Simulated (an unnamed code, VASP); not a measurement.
# One calculation of SiNi, two programs

```xyz
8
Lattice="5.1541 0.0000 0.0000 0.0000 3.3755 0.0000 0.0000 0.0000 5.6197" Properties=species:S:1:pos:R:3 pbc="T T T"
Si    1.6557    2.5316    0.4725
Si    0.9213    0.8439    3.2824
Si    4.2328    2.5316    2.3374
Si    3.4984    0.8439    5.1472
Ni    0.0424    0.8439    1.0592
Ni    2.5347    2.5316    3.8691
Ni    2.6194    0.8439    1.7506
Ni    5.1117    2.5316    4.5605
```

Alike in both runs: functional PBE; k mesh 8 × 10 × 6; occupations gaussian, width 0.1 eV; no spin polarisation.

The unnamed code relaxed the structure, and its values are those at the end. VASP's run is a single point on that final structure, the one shown.

```csv
,VASP,unnamed code
version,VASP 6.6.1,unnamed code
potentials or method,"VASP PAW PBE potentials, release 64 (Si, Ni)","scalar-relativistic, plane waves, PAW"
plane-wave cutoff (eV),520,420
valence electrons in the cell,56,88
```

```csv
,VASP,unnamed code,unnamed code less VASP
gap on the k mesh at the Fermi level (eV),none,none,-
pressure (GPa),0.0,0.0,-0.03
rms of the force components (eV/Å),0.006,0.001,-0.0045
```

A gap of «none» marks a metal or a gap that the smearing closes. VASP's potentials hold 56 valence electrons a cell and the unnamed code's 88, so a difference there can come from the potentials and not from the codes.

Run times:

- unnamed code: 58 s of wall time on 4 threads of an Arm Neoverse V2, started by `dft run input.yaml --threads 4 --pin off --max-ram 10240MiB --backend cpu --events-out ev --progress --plain --runs-dir out`.

Each time is that of a single run on a shared host, so it is rough. The unnamed code's time covers its whole relaxation, of 7 steps. The unnamed code was a development build.
